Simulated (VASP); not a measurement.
# WS2 in VASP: notebook

Runs on WS2. Level: PBE+D3(BJ). Tasks: single point, relaxation of shape and atoms at fixed volume.

Everything below comes from runs of VASP 6.6.1. Logs are shortened: lines on timing, memory, paths and dates and some standing lists are left out, and cuts for length are marked.

## (1) The cell of the first run

The typed cell holds 6 atoms: a = 3.091 Å, b = 3.091 Å, c = 12.219 Å, α = 90.00°, β = 90.00°, γ = 120.00°.

## (2) Single point, PBE+D3(BJ) (biaxial strain in the a-b plane: -2.0 %, then relaxed in part)

File INCAR:

```
SYSTEM = WS2
PREC     = Accurate       ! precision mode
ENCUT    = 520            ! plane-wave cutoff, eV
EDIFF    = 1E-7           ! SCF threshold, eV
ISMEAR   = 0              ! smearing method
SIGMA    = 0.02           ! smearing width, eV
LREAL    = .FALSE.        ! projectors in reciprocal space
LASPH    = .TRUE.         ! aspherical terms in the spheres
NELM     = 60             ! most SCF steps
ALGO     = Normal         ! electronic algorithm
ISIF     = 2              ! what is computed and relaxed
LWAVE    = .FALSE.        ! write WAVECAR
LCHARG   = .FALSE.        ! write CHGCAR
GGA      = PE             ! functional
IVDW     = 12             ! dispersion correction
NBANDS   = 35             ! bands
```

File KPOINTS:

```
Automatic mesh
0
G
  12 12 4
  0 0 0
```

File POSCAR:

```
WS2
1.0
    3.0910675522      0.0000000000      0.0000000000
   -1.5455337761      2.6769430250      0.0000000000
    0.0000000000      0.0000000000     12.2189061150
W S
2 4
Direct
    0.3333333333      0.6666666667      0.7499877950
    0.6666666667      0.3333333333      0.2500122050
    0.3333333333      0.6666666667      0.1192385043
    0.6666666667      0.3333333333      0.6192142866
    0.3333333333      0.6666666667      0.3807857134
    0.6666666667      0.3333333333      0.8807614957
```

Potentials or basis: VASP PAW PBE potentials, release 64 (W_sv, S).

On the command line:

```sh
> cat potpaw_PBE.64/W_sv/POTCAR potpaw_PBE.64/S/POTCAR > POTCAR
> mpirun -np 1 vasp_std > vasp.out
```

OUTCAR:

```text
SYSTEM = WS2
   PREC = Accurate
   ENCUT = 520
   EDIFF = 1E-7
   ISMEAR = 0
   LREAL = .FALSE.
   LASPH = .TRUE.
   NELM = 60
   ISIF = 2
   GGA = PE
   IVDW = 12
 IVDW          = 12

 ion  position               nearest neighbor table
   1  0.333  0.667  0.750-   4 2.40   4 2.40   4 2.40   6 2.40   6 2.40   6 2.40
   2  0.667  0.333  0.250-   5 2.40   5 2.40   5 2.40   3 2.40   3 2.40   3 2.40
   3  0.333  0.667  0.119-   2 2.40   2 2.40   2 2.40
   4  0.667  0.333  0.619-   1 2.40   1 2.40   1 2.40
   5  0.333  0.667  0.381-   2 2.40   2 2.40   2 2.40
   6  0.667  0.333  0.881-   1 2.40   1 2.40   1 2.40

  LATTYP: Found a hexagonal cell.
 ALAT       =     3.0910675522
 C/A-ratio  =     3.9529728512

  Lattice vectors:

 A1 = (   3.0910675522,   0.0000000000,   0.0000000000)
 A2 = (  -1.5455337761,   2.6769430250,   0.0000000000)
 A3 = (   0.0000000000,   0.0000000000,  12.2189061150)

Analysis of symmetry for initial positions (statically):
=====================================================================
 Subroutine PRICEL returns:
 Original cell was already a primitive cell.

 Routine SETGRP: Setting up the symmetry group for a
 hexagonal supercell.

 Subroutine GETGRP returns: Found 12 space group operations
 (whereof 12 operations were pure point group operations)
 out of a pool of 24 trial point group operations.

The static configuration has the point symmetry D_3d.

Analysis of symmetry for dynamics (positions and initial velocities):
=====================================================================
 Subroutine PRICEL returns:
 Original cell was already a primitive cell.

 Routine SETGRP: Setting up the symmetry group for a
 hexagonal supercell.

 Subroutine GETGRP returns: Found 12 space group operations
 (whereof 12 operations were pure point group operations)
 out of a pool of 24 trial point group operations.

The dynamic configuration has the point symmetry D_3d.

 Subroutine INISYM returns: Found 12 space group operations
 (whereof 12 operations are pure point group operations),
 and found     1 'primitive' translations

----------------------------------------------------------------------------------------

                                     Primitive cell

  volume of cell :     101.1067

  direct lattice vectors                    reciprocal lattice vectors
     3.091067552  0.000000000  0.000000000     0.323512826  0.186780217  0.000000000
    -1.545533776  2.676943025  0.000000000     0.000000000  0.373560435  0.000000000
     0.000000000  0.000000000 12.218906115     0.000000000  0.000000000  0.081840387

  length of vectors
     3.091067552  3.091067552 12.218906115     0.373560435  0.373560435  0.081840387

  position of ions in fractional coordinates (direct lattice)
     0.333333333  0.666666667  0.749987795
     0.666666667  0.333333333  0.250012205
     0.333333333  0.666666667  0.119238504
     0.666666667  0.333333333  0.619214287
     0.333333333  0.666666667  0.380785713
     0.666666667  0.333333333  0.880761496

  ion indices of the primitive-cell ions
   primitive index   ion index
                 1           1
                 2           2
                 3           3
                 4           4
                 5           5
                 6           6

----------------------------------------------------------------------------------------

 KPOINTS: Automatic mesh

Automatic generation of k-mesh.
 Grid dimensions read from file:
 generate k-points for:   12   12    4

 Generating k-lattice:

  Cartesian coordinates                     Fractional coordinates (reciprocal lattice)
     0.026959402  0.015565018  0.000000000     0.083333333  0.000000000  0.000000000
     0.000000000  0.031130036  0.000000000     0.000000000  0.083333333  0.000000000
     0.000000000  0.000000000  0.020460097     0.000000000  0.000000000  0.250000000

  Length of vectors
     0.031130036  0.031130036  0.020460097

  Shift w.r.t. Gamma in fractional coordinates (k-lattice)
     0.000000000  0.000000000  0.000000000

 Subroutine IBZKPT returns following result:
 ===========================================

 Found     69 irreducible k-points:

 Following reciprocal coordinates:
            Coordinates               Weight
  0.000000  0.000000  0.000000      1.000000
  0.083333  0.000000  0.000000      6.000000
  0.166667  0.000000  0.000000      6.000000
  0.250000  0.000000  0.000000      6.000000
  0.333333  0.000000  0.000000      6.000000
  0.416667 -0.000000  0.000000      6.000000
[... 16 lines left out ...]
  0.166667  0.000000  0.250000      6.000000
  0.000000  0.166667  0.250000      6.000000
 [... further k-points ...]
   k-points           NKPTS =     69   k-points in BZ     NKDIM =     69   number of bands    NBANDS=     35
   number of dos      NEDOS =    301   number of ions     NIONS =      6
   total plane-waves  NPLWV =  55296
   dimension x,y,z NGX =    24 NGY =   24 NGZ =   96
   dimension x,y,z NGXF=    48 NGYF=   48 NGZF=  192
   ions per type =               2   4
   NGX,Y,Z   is equivalent  to a cutoff of  12.91, 12.91, 13.06 a.u.
   NGXF,Y,Z  is equivalent  to a cutoff of  25.82, 25.82, 26.12 a.u.
 SYSTEM =  WS2
   PREC   = accura    normal or accurate (medium, high low for compatibility)
   ISTART =      0    job   : 0-new  1-cont  2-samecut
   ICHARG =      2    charge: 1-file 2-atom 10-const
   ISPIN  =      1    spin polarized calculation?
   LNONCOLLINEAR =      F non collinear calculations
   LSORBIT =      F    spin-orbit coupling
   LASPH  =      T    aspherical Exc in radial PAW
   ENCUT  =  520.0 eV  38.22 Ry    6.18 a.u.   5.75  5.75 22.72*2*pi/ulx,y,z
   NELM   =     60;   NELMIN=  2; NELMDL= -5     # of ELM steps
   EDIFF  = 0.1E-06   stopping-criterion for ELM
   LREAL  =      F    real-space projection
   EDIFFG = 0.1E-05   stopping-criterion for IOM
   NSW    =      0    number of steps for IOM
   IBRION =     -1    ionic relax: 0-MD 1-quasi-New 2-CG
   NFREE  =      0    steps in history (QN), initial steepest desc. (CG)
   ISIF   =      2    stress and relaxation
   ISYM   =      2    0-nonsym 1-usesym 2-fastsym
   POTIM  = 0.5000    time-step for ionic-motion
   TEBEG  =    0.0;   TEEND  =   0.0 temperature during run
   PSTRESS=    0.0 pullay stress
   NELECT =      52.0000    total number of electrons
   NUPDOWN=      -1.0000    fix difference up-down
   EMIN   =  10.00;   EMAX   =-10.00  energy-range for DOS
   EFERMI =   0.00;   METHOD = LEGACY
   ISMEAR =     0;   SIGMA  =   0.02  broadening in eV -4-tet -1-fermi 0-gaus
   EFERMI_NEDOS =   21; number of points for ismear=-14 and -15
   IALGO  =     38    algorithm
   IMIX   =      4    mixing-type and parameters
     AMIX     =   0.40;   BMIX     =  1.00
     AMIX_MAG =   1.60;   BMIX_MAG =  1.00
  volume/ion in A,a.u.               =      16.85       113.72
  Fermi-wavevector in a.u.,A,eV,Ry     =   1.311644  2.478648 23.407597  1.720410
  Thomas-Fermi vector in A             =   2.442091
   LORBIT       =      0    0 simple, 1 ext, 2 COOP (PROOUT), +10 PAW based schemes
   GGA     = PE    functional components
   LHFCALC =     F    Hartree Fock is set to
   AEXX    =    0.0000 exact exchange contribution
   IVDW    =    12    specifies the selected vdW correction
   LEPSILON=     F    determine dielectric tensor
   LRPA    =     F    only Hartree local field effects (RPA)
 non-spin polarized calculation
 Gauss-broadening in eV      SIGMA  =   0.02
  energy-cutoff  :      520.00
  volume of cell :      101.11
 maximum number of plane-waves:      2738
 NGX is ok and might be reduce to    24
   NGX = 11   NGY = 11   NGZ = 45

 number of electron      51.9999999 magnetization

 Free energy of the ion-electron system (eV)
  ---------------------------------------------------
  ext. energy  EPLUGINS =         0.00000000
  ---------------------------------------------------
  free energy    TOTEN  =       -47.01294887 eV

  energy without entropy =      -47.01294887  energy(sigma->0) =      -47.01294887

 E-fermi :   8.1598     XC(G=0): -11.2625

 val. band max:        7.9754176419   @ k =   0.0000   0.0000   0.0000
 cond. band min:       8.9200814692   @ k =   0.1667   0.1667   0.0000
 fundamental gap:      0.9446638273
 Fermi energy:         8.1597668099

 k-point     1 :       0.0000    0.0000    0.0000
  band No.  band energies     occupation
      1     -66.4196      2.00000
      2     -66.4196      2.00000
      3     -30.7279      2.00000
      4     -30.7278      2.00000
      5     -30.4709      2.00000
      6     -30.4709      2.00000
[... 27 lines left out ...]
     34      10.7552      0.00000
     35      13.3078      0.00000

 k-point     2 :       0.0833    0.0000    0.0000
  band No.  band energies     occupation
      1     -66.4179      2.00000
      2     -66.4179      2.00000
      3     -30.7223      2.00000
      4     -30.7222      2.00000
      5     -30.5018      2.00000
      6     -30.5018      2.00000
[... 27 lines left out ...]
     34      10.8478      0.00000
     35      13.8666      0.00000

 k-point     3 :       0.1667    0.0000    0.0000
  band No.  band energies     occupation
      1     -66.4133      2.00000
      2     -66.4132      2.00000
      3     -30.7069      2.00000
      4     -30.7069      2.00000
      5     -30.5854      2.00000
      6     -30.5854      2.00000
[... 27 lines left out ...]
     34      11.3962      0.00000
     35      14.8817      0.00000
[... 723 lines left out ...]
 k-point    23 :       0.1667    0.0000    0.2500
  band No.  band energies     occupation
      1     -66.4133      2.00000
      2     -66.4133      2.00000
      3     -30.7069      2.00000
      4     -30.7069      2.00000
      5     -30.5854      2.00000
      6     -30.5854      2.00000
[... 27 lines left out ...]
     34      11.3772      0.00000
     35      14.9203      0.00000

 k-point    24 :       0.0000    0.1667    0.2500
  band No.  band energies     occupation
      1     -66.4133      2.00000
      2     -66.4133      2.00000
      3     -30.7069      2.00000
      4     -30.7069      2.00000
      5     -30.5854      2.00000
      6     -30.5854      2.00000
[... 27 lines left out ...]
     34      11.3772      0.00000
     35      14.9163      0.00000

 [... further k-points ...]

------------------------ aborting loop because EDIFF is reached ----------------------------------------

 Edisp (eV)   -2.70396

 E8    (eV) :    -1.1365

  FORCE on cell =-STRESS in cart. coord.  units (eV):
  Direction    XX          YY          ZZ          XY          YZ          ZX
  --------------------------------------------------------------------------------------
  -------------------------------------------------------------------------------------
  Total       4.10049     4.10049    -0.01514     0.00000     0.00000     0.00000
  in kB      64.97799    64.97799    -0.23989     0.00000     0.00000     0.00000
  external pressure =       43.24 kB  Pullay stress =        0.00 kB

 VOLUME and BASIS-vectors are now :
 -----------------------------------------------------------------------------
  energy-cutoff  :      520.00
  volume of cell :      101.11
      direct lattice vectors                 reciprocal lattice vectors
     3.091067552  0.000000000  0.000000000     0.323512826  0.186780217  0.000000000
    -1.545533776  2.676943025  0.000000000     0.000000000  0.373560435  0.000000000
     0.000000000  0.000000000 12.218906115     0.000000000  0.000000000  0.081840387

 POSITION                                       TOTAL-FORCE (eV/Angst)
 -----------------------------------------------------------------------------------
     -0.00000      1.78463      9.16403         0.000000      0.000000      0.000112
      1.54553      0.89231      3.05488        -0.000000     -0.000000     -0.000112
     -0.00000      1.78463      1.45696         0.000000      0.000000     -0.003357
      1.54553      0.89231      7.56612        -0.000000      0.000000     -0.003108
     -0.00000      1.78463      4.65278         0.000000     -0.000000      0.003108
      1.54553      0.89231     10.76194         0.000000      0.000000      0.003357
 -----------------------------------------------------------------------------------
    total drift:                                0.000000     -0.000000      0.000000

  FREE ENERGIE OF THE ION-ELECTRON SYSTEM (eV)
  ---------------------------------------------------
  free  energy   TOTEN  =       -49.7169050246 eV

  energy  without entropy=      -49.7169050246  energy(sigma->0) =      -49.71690502
```

Wall time 2.6 min (1 thread of AMD EPYC 9R45 (Zen 5), shared host); peak memory 0.32 GiB.

Results:

| Quantity | Value |
| --- | --- |
| Free energy | -49.7169 eV |
| Pressure | 4.3 GPa |
| Largest force | 0.003 eV/Å |
| Band gap on the k mesh | 0.94 eV, indirect (least direct gap 2.13 eV) |
| Dispersion energy per atom | -0.451 eV |

Forces in eV/Å, atoms in the order of the input:
```
W    0.000  0.000  0.000
W    0.000  0.000  0.000
S    0.000  0.000 -0.003
S    0.000  0.000 -0.003
S    0.000  0.000  0.003
S    0.000  0.000  0.003
```

Caveat: the cell differs from its parent crystal (biaxial strain in the a-b plane: -2.0 %, then relaxed in part); spin-orbit coupling is left out, which moves the levels of the heavy elements. A k mesh can miss the band edges.

[end of part 1 of 2]
